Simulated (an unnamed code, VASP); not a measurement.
## Two plane-wave programs on Si

The input POSCAR:

```
Si
1.0
    3.9037903638      0.0000000000      0.0000000000
   -1.9518951819      3.3187215334      0.0000000000
    0.0000000000      0.0000000000      6.3412168871
Si
4
Direct
    0.3324867256      0.6649734512     -0.0000249557
    0.6675132744      0.3350265488      0.4999750443
    0.3324867256      0.6649734512      0.3750249557
    0.6675132744      0.3350265488      0.8750249557
```

File INCAR.step1:

```
PREC = Accurate
ENCUT = 520
EDIFF = 1E-5
ISMEAR = 0
SIGMA = 0.01
LREAL = False
LASPH = True
NELM = 80
ALGO = Normal
ISIF = 2
LWAVE = True
GGA = PE
NBANDS = 16
KPAR = 2
```

The input INCAR.step2:

```
PREC = Accurate
ENCUT = 520
EDIFF = 1E-6
ISMEAR = 0
SIGMA = 0.01
LREAL = False
LASPH = True
NELM = 80
ALGO = Normal
ISIF = 2
LWAVE = False
LCHARG = True
GGA = PE
LHFCALC = True
HFSCREEN = 0.2079
PRECFOCK = Normal
LVHAR = True
ISTART = 1
NBANDS = 16
KPAR = 2
```

Contents of KPOINTS:

```
Automatic mesh
0
Gamma
  6 6 4
```

Input for the unnamed code:

```yaml
crystal:
  lattice:
    - [3.9037903638, 0.0, 0.0]
    - [-1.9518951819, 3.3187215334, 0.0]
    - [0.0, 0.0, 6.3412168871]
  atoms:
    - { symbol: Si, position: [0.3324867256, 0.6649734512, -2.49557e-05] }
    - { symbol: Si, position: [0.6675132744, 0.3350265488, 0.4999750443] }
    - { symbol: Si, position: [0.3324867256, 0.6649734512, 0.3750249557] }
    - { symbol: Si, position: [0.6675132744, 0.3350265488, 0.8750249557] }
kpoints:
  mp_grid: { grid: [6, 6, 4] }
  band_path:
    path:
      - [0.0, 0.0, 0.0]
      - [0.5, 0.0, 0.0]
      - [0.3333333333, 0.3333333333, 0.0]
      - [0.0, 0.0, 0.5]
      - [0.5, 0.0, 0.5]
      - [0.3333333333, 0.3333333333, 0.5]
    npoints: 1
hamiltonian:
  xc: hse06
scf:
  occupations: { method: fixed }
  n_extra_bands: 5
output:
  forces: true
  stress: true
  eigenvalues: true
```

Change from the starting cell: uniaxial_x strain +1.9%.

Alike in both runs: task single point; functional HSE06; k mesh 6 × 6 × 4; no spin polarisation.

```csv
,VASP,unnamed code
version,VASP 6.6.1,unnamed code
potentials or method,"VASP PAW PBE potentials, release 64 (Si)","plane waves, PAW"
plane-wave cutoff (eV),520,420
occupations,"gaussian, width 0.01 eV",fixed
valence electrons in the cell,16,16
```

|  | VASP | unnamed code | unnamed code less VASP |
| --- | --- | --- | --- |
| gap on the k mesh at the Fermi level (eV) | 0.77 | 0.76 | -0.011 |
| pressure (GPa) | -2.2 | -1.9 | +0.32 |
| traceless stress, the component that is largest in VASP (GPa) | -1.72 | -1.72 | +0.007 |
| rms of the force components (eV/Å) | 0.011 | 0.011 | -0.0002 |

Atom by atom the forces differ by 0.001 eV/Å (rms over components). The unnamed code's warnings: stress exchange threshold loose, stress scf threshold loose.
